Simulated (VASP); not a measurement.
TaInS3:

```
CELL_PARAMETERS angstrom
-3.33765 3.33765 4.72015
3.33765 -3.33765 4.72015
3.33765 3.33765 -4.72015
ATOMIC_POSITIONS crystal
Ta 0.50000 0.50000 0.00000
Ta 0.00000 0.00000 0.00000
In 0.75000 0.25000 0.50000
In 0.25000 0.75000 0.50000
S 0.28635 0.78635 0.07270
S 0.78635 0.71365 0.50000
S 0.75000 0.75000 0.00000
S 0.71365 0.21365 0.92730
S 0.21365 0.28635 0.50000
S 0.25000 0.25000 0.00000
```

* Program: VASP 6.6.1
* Task: relaxation of cell and atoms
* Functional: PBE
* Potentials or basis: VASP PAW PBE potentials, release 64 (Ta_pv, In_d, S)
* Cutoff: 600 eV
* k mesh: 4 × 4 × 4
* Occupations: gaussian, width 0.1 eV
* Spin: no spin polarisation

At the start: pressure 6.9 GPa; volume 21.03 Å³/atom.

Task: Where does the relaxation end?

Result: Over 19 steps the energy falls by 53.4 meV/atom and the volume is 21.67 Å³/atom (+3.0 %); space group I4/mcm (No. 140, to 0.1 Å) before and after.

The path:
```tsv
step	energy change (eV)	largest force (eV/Å)	pressure (GPa)	volume (Å³)
1	0.0000	0.4166	6.86	210.33
2	-0.1091	0.0957	-4.64	238.95
3	-0.3161	0.2299	-0.19	225.43
4	-0.3161	0.2334	-0.07	225.12
5	-0.3277	0.2429	-0.04	224.82
6	-0.3561	0.2743	0.05	223.93
7	-0.3896	0.3298	0.29	222.08
8	-0.3487	0.3757	0.99	218.16
9	-0.3914	0.3498	0.45	221.18
10	-0.3961	0.3444	0.42	221.16
11	-0.4097	0.3299	0.30	221.09
12	-0.4345	0.2942	0.07	220.96
13	-0.4715	0.2001	-0.42	220.70
14	-0.4730	0.0804	-1.43	220.15
15	-0.4862	0.0815	-0.90	220.44
16	-0.5077	0.0637	-0.51	219.12
17	-0.5298	0.0285	0.38	216.35
18	-0.5304	0.0217	0.58	215.80
19	-0.5344	0.0143	0.18	216.67
```

Final structure:
```
Ta In S
1.0
    -3.31354    3.31354    4.93354
     3.31354   -3.31354    4.93354
     3.31354    3.31354   -4.93354
Ta In S
2 2 6
Cartesian
  0.0000 0.0000 4.9335
  0.0000 0.0000 0.0000
  0.0000 3.3135 2.4668
  3.3135 0.0000 2.4668
  2.1226 -1.1909 4.9335
  1.1909 2.1226 4.9335
  0.0000 0.0000 7.4003
  1.1909 4.5044 0.0000
  2.1226 1.1909 0.0000
  0.0000 0.0000 2.4668
```

Run time: the PBE cell relaxation behind this (10 atoms in its input) took 28 min of wall time on one MPI rank of Intel Xeon 6975P-C (Granite Rapids). The command was `mpirun -np 1 vasp_std > vasp.out`. The host was shared with other jobs, which can slow a run.
